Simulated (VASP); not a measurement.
# SiGe (R-3m) in VASP: notebook

SiGe is run at these levels: r2SCAN, PBE; tasks: single point.

All numbers are computed with VASP 6.6.1; they aren't measurements. Logs are shortened: lines on timing, memory, paths and dates and some standing lists are left out, and cuts for length are marked.

## 1. The cell of the first run

Symmetry: R-3m, No. 166, trigonal system. The conventional cell has a = 3.925 Å, b = 3.925 Å, c = 19.232 Å, α = 90.00°, β = 90.00°, γ = 120.00°. Si (site symmetry 3m) has 3 Si at 2.39 Å and 1 Ge at 2.40 Å within 3.2 Å. Within 3.2 Å of Ge (site symmetry 3m) lie 1 Si at 2.40 Å and 3 Ge at 2.42 Å.

## 2. Single point, r2SCAN

Contents of POSCAR:

```
SiGe
1.0
    1.9627184946      1.1331760512      6.4105976058
   -1.9627184946      1.1331760512      6.4105976058
    0.0000000000     -2.2663521024      6.4105976058
Si Ge
2 2
Direct
    0.1861189418      0.1861189418      0.1861189418
    0.8138810582      0.8138810582      0.8138810582
    0.6889769731      0.6889769731      0.6889769731
    0.3110230269      0.3110230269      0.3110230269
```

Contents of INCAR.step1:

```
  PREC = Accurate
  ENCUT = 550
  ISMEAR = 0
  SIGMA = 0.01
  LREAL = False
  LASPH = True
  NELM = 120
  NBANDS = 26
  GGA = PE
  ALGO = Normal
  EDIFF = 1E-5
  LWAVE = True
  LCHARG = False
  GGA_COMPAT = False
```

Contents of INCAR.step2:

```
  PREC = Accurate
  ENCUT = 550
  EDIFF = 1E-6
  ISMEAR = 0
  SIGMA = 0.01
  LREAL = False
  LASPH = True
  NELM = 120
  ALGO = Normal
  ISIF = 2
  LWAVE = False
  LCHARG = False
  METAGGA = R2SCAN
  LMIXTAU = True
  NBANDS = 26
  ISTART = 1
  GGA_COMPAT = False
```

Contents of KPOINTS:

```
regular mesh
0
Gamma
  4 4 4
```

Potentials or basis: VASP PAW PBE potentials, release 64 (Si, Ge_d).

The run is started by

```console
$ cat potpaw_PBE.64/Si/POTCAR potpaw_PBE.64/Ge_d/POTCAR > POTCAR
$ cp INCAR.step1 INCAR
$ mpirun -np 1 vasp_std > vasp.out
$ cp INCAR.step2 INCAR
$ mpirun -np 1 vasp_std > vasp.out
```

OUTCAR:

```text
PREC = Accurate
   ENCUT = 550
   EDIFF = 1E-6
   ISMEAR = 0
   LREAL = False
   LASPH = True
   NELM = 120
   ISIF = 2
   METAGGA = R2SCAN
   ISTART = 1

 ion  position               nearest neighbor table
   1  0.186  0.186  0.186-   2 2.39   2 2.39   2 2.39   4 2.40
   2  0.814  0.814  0.814-   1 2.39   1 2.39   1 2.39   3 2.40
   3  0.689  0.689  0.689-   2 2.40   4 2.42   4 2.42   4 2.42
   4  0.311  0.311  0.311-   1 2.40   3 2.42   3 2.42   3 2.42

  LATTYP: Found a trigonal (rhomboedric) cell.
 ALAT       =     6.7994200867
 COS(alpha) =     0.8333511667

  Lattice vectors:

 A1 = (   1.9627184946,   1.1331760512,   6.4105976058)
 A2 = (  -1.9627184946,   1.1331760512,   6.4105976058)
 A3 = (   0.0000000000,  -2.2663521024,   6.4105976058)

Analysis of symmetry for initial positions (statically):
=====================================================================
 Subroutine PRICEL returns:
 Original cell was already a primitive cell.

 Routine SETGRP: Setting up the symmetry group for a
 trigonal (rhombohedral) supercell.

 Subroutine GETGRP returns: Found 12 space group operations
 (whereof 12 operations were pure point group operations)
 out of a pool of 12 trial point group operations.

The static configuration has the point symmetry D_3d.

Analysis of symmetry for dynamics (positions and initial velocities):
=====================================================================
 Subroutine PRICEL returns:
 Original cell was already a primitive cell.

 Routine SETGRP: Setting up the symmetry group for a
 trigonal (rhombohedral) supercell.

 Subroutine GETGRP returns: Found 12 space group operations
 (whereof 12 operations were pure point group operations)
 out of a pool of 12 trial point group operations.

The dynamic configuration has the point symmetry D_3d.

 Subroutine INISYM returns: Found 12 space group operations
 (whereof 12 operations are pure point group operations),
 and found     1 'primitive' translations

----------------------------------------------------------------------------------------

                                     Primitive cell

  volume of cell :      85.5471

  direct lattice vectors                    reciprocal lattice vectors
     1.962718495  1.133176051  6.410597606     0.254748708  0.147079235  0.051997232
    -1.962718495  1.133176051  6.410597606    -0.254748708  0.147079235  0.051997232
     0.000000000 -2.266352102  6.410597606     0.000000000 -0.294158470  0.051997232

  length of vectors
     6.799420087  6.799420087  6.799420087     0.298718793  0.298718793  0.298718793

  position of ions in fractional coordinates (direct lattice)
     0.186118942  0.186118942  0.186118942
     0.813881058  0.813881058  0.813881058
     0.688976973  0.688976973  0.688976973
     0.311023027  0.311023027  0.311023027

  ion indices of the primitive-cell ions
   primitive index   ion index
                 1           1
                 2           2
                 3           3
                 4           4

----------------------------------------------------------------------------------------

 KPOINTS: regular mesh

Automatic generation of k-mesh.
 Grid dimensions read from file:
 generate k-points for:    4    4    4

 Generating k-lattice:

  Cartesian coordinates                     Fractional coordinates (reciprocal lattice)
     0.063687177  0.036769809  0.012999308     0.250000000 -0.000000000  0.000000000
    -0.063687177  0.036769809  0.012999308    -0.000000000  0.250000000  0.000000000
     0.000000000 -0.073539617  0.012999308     0.000000000  0.000000000  0.250000000

  Length of vectors
     0.074679698  0.074679698  0.074679698

  Shift w.r.t. Gamma in fractional coordinates (k-lattice)
     0.000000000  0.000000000  0.000000000

 Subroutine IBZKPT returns following result:
 ===========================================

 Found     13 irreducible k-points:

 Following reciprocal coordinates:
            Coordinates               Weight
  0.000000  0.000000  0.000000      1.000000
  0.250000  0.000000 -0.000000      6.000000
  0.500000  0.000000 -0.000000      3.000000
  0.250000  0.250000 -0.000000      6.000000
  0.500000  0.250000 -0.000000     12.000000
 -0.250000  0.250000  0.000000      6.000000
  0.500000  0.500000 -0.000000      3.000000
  0.250000  0.250000  0.250000      2.000000
  0.500000  0.250000  0.250000      6.000000
 -0.250000  0.250000  0.250000      6.000000
  0.500000  0.500000  0.250000      6.000000
 -0.250000  0.500000  0.250000      6.000000
  0.500000  0.500000  0.500000      1.000000
   k-points           NKPTS =     13   k-points in BZ     NKDIM =     13   number of bands    NBANDS=     26
   number of dos      NEDOS =    301   number of ions     NIONS =      4
   total plane-waves  NPLWV = 157464
   dimension x,y,z NGX =    54 NGY =   54 NGZ =   54
   dimension x,y,z NGXF=   108 NGYF=  108 NGZF=  108
   ions per type =               2   2
   NGX,Y,Z   is equivalent  to a cutoff of  13.20, 13.20, 13.20 a.u.
   NGXF,Y,Z  is equivalent  to a cutoff of  26.41, 26.41, 26.41 a.u.
 SYSTEM =  unknown system
   PREC   = accura    normal or accurate (medium, high low for compatibility)
   ISTART =      1    job   : 0-new  1-cont  2-samecut
   ICHARG =      0    charge: 1-file 2-atom 10-const
   ISPIN  =      1    spin polarized calculation?
   LNONCOLLINEAR =      F non collinear calculations
   LSORBIT =      F    spin-orbit coupling
   LASPH  =      T    aspherical Exc in radial PAW
   ENCUT  =  550.0 eV  40.42 Ry    6.36 a.u.  13.00 13.00 13.00*2*pi/ulx,y,z
   NELM   =    120;   NELMIN=  2; NELMDL=  0     # of ELM steps
   EDIFF  = 0.1E-05   stopping-criterion for ELM
   LREAL  =      F    real-space projection
   EDIFFG = 0.1E-04   stopping-criterion for IOM
   NSW    =      0    number of steps for IOM
   IBRION =     -1    ionic relax: 0-MD 1-quasi-New 2-CG
   NFREE  =      0    steps in history (QN), initial steepest desc. (CG)
   ISIF   =      2    stress and relaxation
   ISYM   =      2    0-nonsym 1-usesym 2-fastsym
   POTIM  = 0.5000    time-step for ionic-motion
   TEBEG  =    0.0;   TEEND  =   0.0 temperature during run
   PSTRESS=    0.0 pullay stress
   NELECT =      36.0000    total number of electrons
   NUPDOWN=      -1.0000    fix difference up-down
   EMIN   =  10.00;   EMAX   =-10.00  energy-range for DOS
   EFERMI =   0.00;   METHOD = LEGACY
   ISMEAR =     0;   SIGMA  =   0.01  broadening in eV -4-tet -1-fermi 0-gaus
   EFERMI_NEDOS =   21; number of points for ismear=-14 and -15
   IALGO  =     38    algorithm
   IMIX   =      4    mixing-type and parameters
     AMIX     =   0.40;   BMIX     =  1.00
     AMIX_MAG =   1.60;   BMIX_MAG =  1.00
  volume/ion in A,a.u.               =      21.39       144.33
  Fermi-wavevector in a.u.,A,eV,Ry     =   1.226800  2.318317 20.477305  1.505039
  Thomas-Fermi vector in A             =   2.361788
   LORBIT       =      0    0 simple, 1 ext, 2 COOP (PROOUT), +10 PAW based schemes
   METAGGA = R2SCAN    functional components
   LHFCALC =     F    Hartree Fock is set to
   AEXX    =    0.0000 exact exchange contribution
   IVDW    =     0    specifies the selected vdW correction
   LEPSILON=     F    determine dielectric tensor
   LRPA    =     F    only Hartree local field effects (RPA)
 non-spin polarized calculation
 Gauss-broadening in eV      SIGMA  =   0.01
  energy-cutoff  :      550.00
  volume of cell :       85.55
 maximum number of plane-waves:      2547
 NGX is ok and might be reduce to    54
   NGX = 25   NGY = 25   NGZ = 25

 number of electron      36.0000000 magnetization

 Free energy of the ion-electron system (eV)
  ---------------------------------------------------
  ext. energy  EPLUGINS =         0.00000000
  ---------------------------------------------------
  free energy    TOTEN  =       -45.02711066 eV

  energy without entropy =      -45.02711066  energy(sigma->0) =      -45.02711066

 E-fermi :   5.4082     XC(G=0): -10.3477

 val. band max:        5.3367804183   @ k =   0.0000   0.0000   0.0000
 cond. band min:       6.1085867980   @ k =   0.5000   0.5000  -0.0000
 fundamental gap:      0.7718063797
 Fermi energy:         5.4081595846

 k-point     1 :       0.0000    0.0000    0.0000
  band No.  band energies     occupation
      1     -19.9440      2.00000
      2     -19.9440      2.00000
      3     -19.8579      2.00000
      4     -19.8579      2.00000
      5     -19.7887      2.00000
      6     -19.7882      2.00000
[... 18 lines left out ...]
     25       9.0850      0.00000
     26      12.9605      0.00000

 k-point     2 :       0.2500    0.0000   -0.0000
  band No.  band energies     occupation
      1     -19.9538      2.00000
      2     -19.9403      2.00000
      3     -19.8515      2.00000
      4     -19.8223      2.00000
      5     -19.8085      2.00000
      6     -19.7572      2.00000
[... 18 lines left out ...]
     25      11.1513      0.00000
     26      12.3155      0.00000

 k-point     3 :       0.5000    0.0000   -0.0000
  band No.  band energies     occupation
      1     -19.9575      2.00000
      2     -19.9119      2.00000
      3     -19.8722      2.00000
      4     -19.8406      2.00000
      5     -19.7856      2.00000
      6     -19.7214      2.00000
[... 18 lines left out ...]
     25      11.4623      0.00000
     26      11.9034      0.00000

 k-point     4 :       0.2500    0.2500   -0.0000
  band No.  band energies     occupation
      1     -19.9538      2.00000
      2     -19.9403      2.00000
      3     -19.8515      2.00000
      4     -19.8223      2.00000
      5     -19.8085      2.00000
      6     -19.7572      2.00000
[... 18 lines left out ...]
     25      11.4163      0.00000
     26      12.0009      0.00000
[... 177 lines left out ...]
      1     -19.9538      2.00000
      2     -19.9403      2.00000
      3     -19.8514      2.00000
      4     -19.8223      2.00000
      5     -19.8084      2.00000
      6     -19.7573      2.00000
[... 18 lines left out ...]
     25      11.5199      0.00000
     26      12.0882      0.00000

 k-point    12 :      -0.2500    0.5000    0.2500
  band No.  band energies     occupation
      1     -19.9722      2.00000
      2     -19.9078      2.00000
      3     -19.8670      2.00000
      4     -19.8050      2.00000
      5     -19.7805      2.00000
      6     -19.7500      2.00000
[... 18 lines left out ...]
     25      11.8680      0.00000
     26      12.0908      0.00000

 k-point    13 :       0.5000    0.5000    0.5000
  band No.  band energies     occupation
      1     -19.9440      2.00000
      2     -19.9440      2.00000
      3     -19.8579      2.00000
      4     -19.8579      2.00000
      5     -19.7889      2.00000
      6     -19.7879      2.00000
[... 18 lines left out ...]
     25      11.7272      0.00000
     26      12.2198      0.00000

------------------------ aborting loop because EDIFF is reached ----------------------------------------

  FORCE on cell =-STRESS in cart. coord.  units (eV):
  Direction    XX          YY          ZZ          XY          YZ          ZX
  --------------------------------------------------------------------------------------
  -------------------------------------------------------------------------------------
  Total        0.3005138      0.3005138     -0.4428260     -0.0000000      0.0000000      0.0000000
  in kB        5.6282037      5.6282037     -8.2935123     -0.0000000      0.0000000      0.0000000
  external PRESSURE =       0.9876317 kB  Pullay stress =       0.0000000 kB

 VOLUME and BASIS-vectors are now :
 -----------------------------------------------------------------------------
  energy-cutoff  :      550.00
  volume of cell :       85.55
      direct lattice vectors                 reciprocal lattice vectors
     1.962718495  1.133176051  6.410597606     0.254748708  0.147079235  0.051997232
    -1.962718495  1.133176051  6.410597606    -0.254748708  0.147079235  0.051997232
     0.000000000 -2.266352102  6.410597606     0.000000000 -0.294158470  0.051997232

 POSITION                                       TOTAL-FORCE (eV/Angst)
 -----------------------------------------------------------------------------------
      0.00000      0.00000      3.57940         0.000000     -0.000000     -0.025110
      0.00000      0.00000     15.65239         0.000000      0.000000      0.025110
      0.00000      0.00000     13.25026         0.000000     -0.000000      0.013134
      0.00000      0.00000      5.98153         0.000000      0.000000     -0.013134
 -----------------------------------------------------------------------------------
    total drift:                               -0.000000      0.000000     -0.000000

  FREE ENERGIE OF THE ION-ELECTRON SYSTEM (eV)
  ---------------------------------------------------
  free  energy   TOTEN  =       -45.0271106635 eV

  energy  without entropy=      -45.0271106635  energy(sigma->0) =      -45.02711066
```

Wall time 5.6 min (1 thread of Intel Xeon (Emerald Rapids), shared host); peak memory 0.43 GiB.

Results:

| Item | Value |
| --- | --- |
| Free energy | -45.0271 eV |
| Pressure | 0.1 GPa |
| Largest force | 0.025 eV/Å |
| Band gap on the k mesh | 0.77 eV (least direct gap 0.80 eV) |

Forces on the atoms (eV/Å):
```
Si   0.000  0.000 -0.025
Si   0.000  0.000  0.025
Ge   0.000  0.000  0.013
Ge   0.000  0.000 -0.013
```

Caveat: the k points lie up to 0.47 Å⁻¹ apart; semilocal functionals underestimate gaps, and a narrow one can read as zero; the PAW data sets were made with another functional, which shifts forces and pressure a little.

## 3. Single point, PBE

Contents of INCAR:

```
SYSTEM = SiGe
  ALGO = Normal
  EDIFF = 1E-6
  ENCUT = 500
  GGA = PE
  GGA_COMPAT = .FALSE.
  ISIF = 2
  ISMEAR = 0
  LASPH = .TRUE.
  LCHARG = .FALSE.
  LREAL = .FALSE.
  LWAVE = .FALSE.
  NBANDS = 26
  NELM = 120
  PREC = Accurate
  SIGMA = 0.01
```

Contents of KPOINTS:

```
k-points
0
G
  4 4 4
  0 0 0
```

POSCAR is that of step 2.

Potentials or basis: VASP PAW PBE potentials, release 64 (Si, Ge_d).

The run is started by

```console
$ cat potpaw_PBE.64/Si/POTCAR potpaw_PBE.64/Ge_d/POTCAR > POTCAR
$ mpirun -np 1 vasp_std > vasp.out
```

Run time: 81 s. Hardware: 1 thread of AMD EPYC (Zen 4), shared host; peak memory 0.31 GiB.

Results (log left out):

```yaml
Free_energy: -19.5611 eV
Pressure: 2.3 GPa
Largest_force: 0.077 eV/Å
Band_gap_on_the_k_mesh: 0.51 eV
```

Forces on the atoms (eV/Å):
```
Si   0.000  0.000 -0.077
Si   0.000  0.000  0.077
Ge   0.000  0.000  0.072
Ge   0.000  0.000 -0.072
```

Stress tensor (GPa, compression positive):
```
2.77 0.00 0.00
0.00 2.77 0.00
0.00 0.00 1.31
```

Levels at points of the mesh, in eV from the valence-band top:
```tsv
k point	band 15	band 16	band 17	band 18	band 19	band 20	band 21	band 22
(0.00, 0.00, 0.00)	-1.51	-0.12	0.00	0.00	0.51	1.66	2.30	2.30
(0.50, 0.00, 0.00)	-3.81	-3.68	-2.62	-2.21	1.00	1.78	4.09	4.54
(0.50, 0.50, 0.00)	-3.10	-3.07	-1.42	-1.37	0.56	0.62	0.74	3.40
(0.50, 0.50, 0.50)	-1.26	-1.26	-0.61	-0.61	1.20	1.32	3.01	3.01
```

Caveat: the k points lie up to 0.47 Å⁻¹ apart; semilocal functionals underestimate gaps, and a narrow one can read as zero.
